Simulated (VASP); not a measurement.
# CoPtO2 (R-3m) in VASP: single point with PBE

Aim: the single point of CoPtO2 with PBE.

Program: VASP 6.6.1. These are calculated values, not measurements. Logs are shortened: lines on timing, memory, paths and dates and some standing lists are left out, and cuts for length are marked.

### Step 1. The cell of the first run

It takes space group R-3m (No. 166, trigonal). Conventional cell: a = 2.854 Å, b = 2.854 Å, c = 17.909 Å, α = 90.00°, β = 90.00°, γ = 120.00°. Within 2.5 Å of Co (site symmetry -3m) lie 6 O at 1.91 Å. Pt (site symmetry -3m) has 2 O at 2.01 Å within 2.7 Å. O (site symmetry 3m) has 3 Co at 1.91 Å and 1 Pt at 2.01 Å and 3 O at 2.55 Å within 2.6 Å.

### Step 2. Single point, PBE

INCAR

```
SYSTEM = CoPtO2
  ALGO = Normal
  EDIFF = 1E-6
  ENCUT = 700
  GGA = PE
  GGA_COMPAT = .False.
  ISIF = 2
  ISMEAR = 0
  LASPH = .True.
  LCHARG = .False.
  LREAL = .False.
  LWAVE = .False.
  NBANDS = 32
  NELM = 120
  PREC = Accurate
  SIGMA = 0.05
```

KPOINTS

```
k-points
0
Gamma
  14 14 14
  0 0 0
```

POSCAR

```
CoPtO2
1.0
    1.4270109420      0.8238851515      5.9697394704
   -1.4270109420      0.8238851515      5.9697394704
    0.0000000000     -1.6477703030      5.9697394704
Co Pt O
1 1 2
Direct
    0.5000000000      0.5000000000      0.5000000000
    0.0000000000      0.0000000000      0.0000000000
    0.8876551476      0.8876551476      0.8876551476
    0.1123448524      0.1123448524      0.1123448524
```

Potentials or basis: VASP PAW PBE potentials, release 64 (Co_sv, Pt_sv_GW, O).

Run with:

```
$ cat potpaw_PBE.64/Co_sv/POTCAR potpaw_PBE.64/Pt_sv_GW/POTCAR potpaw_PBE.64/O/POTCAR > POTCAR
$ mpirun -np 1 vasp_std > vasp.out
```

OUTCAR:

```text
SYSTEM = CoPtO2
   EDIFF = 1E-6
   ENCUT = 700
   GGA = PE
   ISIF = 2
   ISMEAR = 0
   LASPH = .True.
   LREAL = .False.
   NELM = 120
   PREC = Accurate

 ion  position               nearest neighbor table
   1  0.500  0.500  0.500-   4 1.91   3 1.91   4 1.91   4 1.91   3 1.91   3 1.91
   2  0.000  0.000  0.000-   3 2.01   4 2.01
   3  0.888  0.888  0.888-   1 1.91   1 1.91   1 1.91   2 2.01
   4  0.112  0.112  0.112-   1 1.91   1 1.91   1 1.91   2 2.01

  LATTYP: Found a trigonal (rhomboedric) cell.
 ALAT       =     6.1929747550
 COS(alpha) =     0.8938094225

  Lattice vectors:

 A1 = (   1.4270109420,   0.8238851515,   5.9697394704)
 A2 = (  -1.4270109420,   0.8238851515,   5.9697394704)
 A3 = (   0.0000000000,  -1.6477703030,   5.9697394704)

Analysis of symmetry for initial positions (statically):
=====================================================================
 Subroutine PRICEL returns:
 Original cell was already a primitive cell.

 Routine SETGRP: Setting up the symmetry group for a
 trigonal (rhombohedral) supercell.

 Subroutine GETGRP returns: Found 12 space group operations
 (whereof 12 operations were pure point group operations)
 out of a pool of 12 trial point group operations.

The static configuration has the point symmetry D_3d.

Analysis of symmetry for dynamics (positions and initial velocities):
=====================================================================
 Subroutine PRICEL returns:
 Original cell was already a primitive cell.

 Routine SETGRP: Setting up the symmetry group for a
 trigonal (rhombohedral) supercell.

 Subroutine GETGRP returns: Found 12 space group operations
 (whereof 12 operations were pure point group operations)
 out of a pool of 12 trial point group operations.

The dynamic configuration has the point symmetry D_3d.

 Subroutine INISYM returns: Found 12 space group operations
 (whereof 12 operations are pure point group operations),
 and found     1 'primitive' translations

----------------------------------------------------------------------------------------

                                     Primitive cell

  volume of cell :      42.1115

  direct lattice vectors                    reciprocal lattice vectors
     1.427010942  0.823885151  5.969739470     0.350382737  0.202293568  0.055837166
    -1.427010942  0.823885151  5.969739470    -0.350382737  0.202293568  0.055837166
     0.000000000 -1.647770303  5.969739470     0.000000000 -0.404587135  0.055837166

  length of vectors
     6.192974755  6.192974755  6.192974755     0.408422011  0.408422011  0.408422011

  position of ions in fractional coordinates (direct lattice)
     0.500000000  0.500000000  0.500000000
     0.000000000  0.000000000  0.000000000
     0.887655148  0.887655148  0.887655148
     0.112344852  0.112344852  0.112344852

  ion indices of the primitive-cell ions
   primitive index   ion index
                 1           1
                 2           2
                 3           3
                 4           4

----------------------------------------------------------------------------------------

 KPOINTS: k-points

Automatic generation of k-mesh.
 Grid dimensions read from file:
 generate k-points for:   14   14   14

 Generating k-lattice:

  Cartesian coordinates                     Fractional coordinates (reciprocal lattice)
     0.025027338  0.014449541  0.003988369     0.071428571 -0.000000000 -0.000000000
    -0.025027338  0.014449541  0.003988369    -0.000000000  0.071428571 -0.000000000
     0.000000000 -0.028899081  0.003988369    -0.000000000 -0.000000000  0.071428571

  Length of vectors
     0.029173001  0.029173001  0.029173001

  Shift w.r.t. Gamma in fractional coordinates (k-lattice)
     0.000000000  0.000000000  0.000000000

 Subroutine IBZKPT returns following result:
 ===========================================

 Found    288 irreducible k-points:

 Following reciprocal coordinates:
            Coordinates               Weight
  0.000000  0.000000  0.000000      1.000000
  0.071429  0.000000  0.000000      6.000000
  0.142857  0.000000 -0.000000      6.000000
  0.214286  0.000000  0.000000      6.000000
  0.285714  0.000000  0.000000      6.000000
  0.357143  0.000000  0.000000      6.000000
[... 16 lines left out ...]
  0.214286  0.142857  0.000000     12.000000
  0.285714  0.142857  0.000000     12.000000
 [... further k-points ...]
   k-points           NKPTS =    288   k-points in BZ     NKDIM =    288   number of bands    NBANDS=     32
   number of dos      NEDOS =    301   number of ions     NIONS =      4
   total plane-waves  NPLWV = 157464
   dimension x,y,z NGX =    54 NGY =   54 NGZ =   54
   dimension x,y,z NGXF=   108 NGYF=  108 NGZF=  108
   ions per type =               1   1   2
   NGX,Y,Z   is equivalent  to a cutoff of  14.50, 14.50, 14.50 a.u.
   NGXF,Y,Z  is equivalent  to a cutoff of  28.99, 28.99, 28.99 a.u.
 SYSTEM =  CoPtO2
   PREC   = accura    normal or accurate (medium, high low for compatibility)
   ISTART =      0    job   : 0-new  1-cont  2-samecut
   ICHARG =      2    charge: 1-file 2-atom 10-const
   ISPIN  =      1    spin polarized calculation?
   LNONCOLLINEAR =      F non collinear calculations
   LSORBIT =      F    spin-orbit coupling
   LASPH  =      T    aspherical Exc in radial PAW
   ENCUT  =  700.0 eV  51.45 Ry    7.17 a.u.  13.36 13.36 13.36*2*pi/ulx,y,z
   NELM   =    120;   NELMIN=  2; NELMDL= -5     # of ELM steps
   EDIFF  = 0.1E-05   stopping-criterion for ELM
   LREAL  =      F    real-space projection
   EDIFFG = 0.1E-04   stopping-criterion for IOM
   NSW    =      0    number of steps for IOM
   IBRION =     -1    ionic relax: 0-MD 1-quasi-New 2-CG
   NFREE  =      0    steps in history (QN), initial steepest desc. (CG)
   ISIF   =      2    stress and relaxation
   ISYM   =      2    0-nonsym 1-usesym 2-fastsym
   POTIM  = 0.5000    time-step for ionic-motion
   TEBEG  =    0.0;   TEEND  =   0.0 temperature during run
   PSTRESS=    0.0 pullay stress
   NELECT =      47.0000    total number of electrons
   NUPDOWN=      -1.0000    fix difference up-down
   EMIN   =  10.00;   EMAX   =-10.00  energy-range for DOS
   EFERMI =   0.00;   METHOD = LEGACY
   ISMEAR =     0;   SIGMA  =   0.05  broadening in eV -4-tet -1-fermi 0-gaus
   EFERMI_NEDOS =   21; number of points for ismear=-14 and -15
   IALGO  =     38    algorithm
   IMIX   =      4    mixing-type and parameters
     AMIX     =   0.40;   BMIX     =  1.00
     AMIX_MAG =   1.60;   BMIX_MAG =  1.00
  volume/ion in A,a.u.               =      10.53        71.05
  Fermi-wavevector in a.u.,A,eV,Ry     =   1.698142  3.209022 39.234917  2.883685
  Thomas-Fermi vector in A             =   2.778695
   LORBIT       =      0    0 simple, 1 ext, 2 COOP (PROOUT), +10 PAW based schemes
   GGA     = PE    functional components
   LHFCALC =     F    Hartree Fock is set to
   AEXX    =    0.0000 exact exchange contribution
   IVDW    =     0    specifies the selected vdW correction
   LEPSILON=     F    determine dielectric tensor
   LRPA    =     F    only Hartree local field effects (RPA)
 non-spin polarized calculation
 Gauss-broadening in eV      SIGMA  =   0.05
  energy-cutoff  :      700.00
  volume of cell :       42.11
 maximum number of plane-waves:      1796
 NGX is ok and might be reduce to    54
   NGX = 27   NGY = 27   NGZ = 27

 number of electron      46.9999988 magnetization

 Free energy of the ion-electron system (eV)
  ---------------------------------------------------
  ext. energy  EPLUGINS =         0.00000000
  ---------------------------------------------------
  free energy    TOTEN  =       -26.57192108 eV

  energy without entropy =      -26.57061306  energy(sigma->0) =      -26.57126707

 E-fermi :   8.7619     XC(G=0): -12.8689

 val. band max:        8.7545738472   @ k =  -0.2143  -0.2857   0.1429
 cond. band min:       8.7688243569   @ k =  -0.3571  -0.3571   0.2143
 fundamental gap:      0.0142505097
 Fermi energy:         8.7618838141

 k-point     1 :       0.0000    0.0000    0.0000
  band No.  band energies     occupation
      1     -90.1904      2.00000
      2     -87.0180      2.00000
      3     -50.3019      2.00000
      4     -50.3019      2.00000
      5     -50.2615      2.00000
      6     -44.6887      2.00000
[... 24 lines left out ...]
     31      24.1978      0.00000
     32      25.7607      0.00000

 k-point     2 :       0.0714    0.0000    0.0000
  band No.  band energies     occupation
      1     -90.1897      2.00000
      2     -87.0177      2.00000
      3     -50.3053      2.00000
      4     -50.3027      2.00000
      5     -50.2610      2.00000
      6     -44.6872      2.00000
[... 24 lines left out ...]
     31      24.3063      0.00000
     32      25.1198      0.00000

 k-point     3 :       0.1429    0.0000   -0.0000
  band No.  band energies     occupation
      1     -90.1878      2.00000
      2     -87.0168      2.00000
      3     -50.3147      2.00000
      4     -50.3050      2.00000
      5     -50.2596      2.00000
      6     -44.6831      2.00000
[... 24 lines left out ...]
     31      23.8641      0.00000
     32      24.1818      0.00000

 k-point     4 :       0.2143    0.0000    0.0000
  band No.  band energies     occupation
      1     -90.1851      2.00000
      2     -87.0156      2.00000
      3     -50.3284      2.00000
      4     -50.3082      2.00000
      5     -50.2576      2.00000
      6     -44.6770      2.00000
[... 654 lines left out ...]
     31      23.8119      0.00000
     32      24.1694      0.00000

 k-point    23 :       0.2143    0.1429    0.0000
  band No.  band energies     occupation
      1     -90.1861      2.00000
      2     -87.0161      2.00000
      3     -50.3228      2.00000
      4     -50.3075      2.00000
      5     -50.2584      2.00000
      6     -44.6793      2.00000
[... 24 lines left out ...]
     31      23.0907      0.00000
     32      23.6175      0.00000

 k-point    24 :       0.2857    0.1429    0.0000
  band No.  band energies     occupation
      1     -90.1836      2.00000
      2     -87.0149      2.00000
      3     -50.3337      2.00000
      4     -50.3118      2.00000
      5     -50.2565      2.00000
      6     -44.6738      2.00000
[... 24 lines left out ...]
     31      22.3536      0.00000
     32      22.8890      0.00000

 [... further k-points ...]

------------------------ aborting loop because EDIFF is reached ----------------------------------------

  FORCE on cell =-STRESS in cart. coord.  units (eV):
  Direction    XX          YY          ZZ          XY          YZ          ZX
  --------------------------------------------------------------------------------------
  -------------------------------------------------------------------------------------
  Total       -0.2467808     -0.2467808     -0.1652286      0.0000000      0.0000000      0.0000000
  in kB       -9.3890422     -9.3890422     -6.2863011      0.0000000      0.0000000      0.0000000
  external PRESSURE =      -8.3547952 kB  Pullay stress =       0.0000000 kB

 VOLUME and BASIS-vectors are now :
 -----------------------------------------------------------------------------
  energy-cutoff  :      700.00
  volume of cell :       42.11
      direct lattice vectors                 reciprocal lattice vectors
     1.427010942  0.823885151  5.969739470     0.350382737  0.202293568  0.055837166
    -1.427010942  0.823885151  5.969739470    -0.350382737  0.202293568  0.055837166
     0.000000000 -1.647770303  5.969739470     0.000000000 -0.404587135  0.055837166

 POSITION                                       TOTAL-FORCE (eV/Angst)
 -----------------------------------------------------------------------------------
      0.00000      0.00000      8.95461         0.000000      0.000000      0.000000
      0.00000      0.00000      0.00000        -0.000000      0.000000      0.000000
      0.00000      0.00000     15.89721        -0.000000      0.000000     -0.019450
      0.00000      0.00000      2.01201        -0.000000      0.000000      0.019450
 -----------------------------------------------------------------------------------
    total drift:                                0.000000     -0.000000      0.000000

  FREE ENERGIE OF THE ION-ELECTRON SYSTEM (eV)
  ---------------------------------------------------
  free  energy   TOTEN  =       -26.5719210756 eV

  energy  without entropy=      -26.5706130598  energy(sigma->0) =      -26.57126707
```

Run time: 26 min. Hardware: 1 thread of AMD EPYC 9R45 (Zen 5), shared host; peak memory 0.84 GiB.

What came out:

| Quantity | Value |
| --- | --- |
| Free energy | -26.5719 eV |
| Pressure | -0.8 GPa |
| Largest force | 0.019 eV/Å |
| Band gap on the k mesh | zero (an odd number of electrons rules out a gap without spin polarisation) |

Forces on the atoms (eV/Å):
```
Co   0.000  0.000  0.000
Pt   0.000  0.000  0.000
O    0.000  0.000 -0.019
O    0.000  0.000  0.019
```

Caveat: spin-orbit coupling is left out, which moves the levels of the heavy elements; an odd number of electrons without spin polarisation forces a metal; a magnetic or distorted state may lie lower; the run has no spin polarisation; semilocal functionals often make such compounds metallic where correlation or magnetic order opens a gap, which also shifts bond lengths. With open d or f shells a metallic result of PBE can be an artefact of self-interaction; +U or a hybrid may open a gap.
